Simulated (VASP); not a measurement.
# LaNbO: single point with PBE

LaNbO:

```xyz
6
Lattice="4.5842 0.0000 0.0000 0.0000 4.5842 0.0000 0.0000 0.0000 5.9544" Properties=species:S:1:pos:R:3 pbc="T T T"
La    0.0000    0.0000    0.0000
La    2.2921    2.2921    0.0000
Nb    0.0000    2.2921    2.7680
Nb    2.2921    0.0000    3.1864
O     0.0000    2.2921    0.7564
O     2.2921    0.0000    5.1980
```

The cell was generated, and may not be a known phase.

* Program: VASP 6.6.1
* Task: single point
* Functional: PBE
* Potentials or basis: VASP PAW PBE potentials, release 64 (La, Nb_sv, O)
* Cutoff: 600 eV
* k mesh: 5 × 5 × 2
* Occupations: gaussian, width 0.2 eV
* Spin: no spin polarisation

The pressure is -0.3 GPa, the largest force is 0.016 eV/Å and the band gap on the k mesh is zero (bands 30 and 31 overlap by 0.50 eV).

Forces on the atoms (eV/Å):
```
La   0.000  0.000  0.000
La   0.000  0.000  0.000
Nb   0.000  0.000  0.002
Nb   0.000  0.000 -0.002
O    0.000  0.000  0.016
O    0.000  0.000 -0.016
```

Stress tensor (GPa, compression positive):
```
 0.02  0.00  0.00
 0.00  0.02  0.00
 0.00  0.00 -0.92
```

Levels at points of the mesh, in eV from the Fermi level:
```tsv
k point	band 27	band 28	band 29	band 30	band 31	band 32	band 33	band 34
(0.00, 0.00, 0.00)	-1.70	-0.55	-0.06	-0.06	0.03	0.26	1.49	1.49
(0.00, 0.00, 0.50)	-1.30	-1.12	-0.87	0.03	0.03	1.04	1.04	1.65
```

Wall time 2.5 min on 1 thread of Intel Xeon 8481C (shared host), peak memory 0.3 GiB.

Caveat: the k points lie up to 0.53 Å⁻¹ apart; spin-orbit coupling is left out, which moves the levels of the heavy elements.
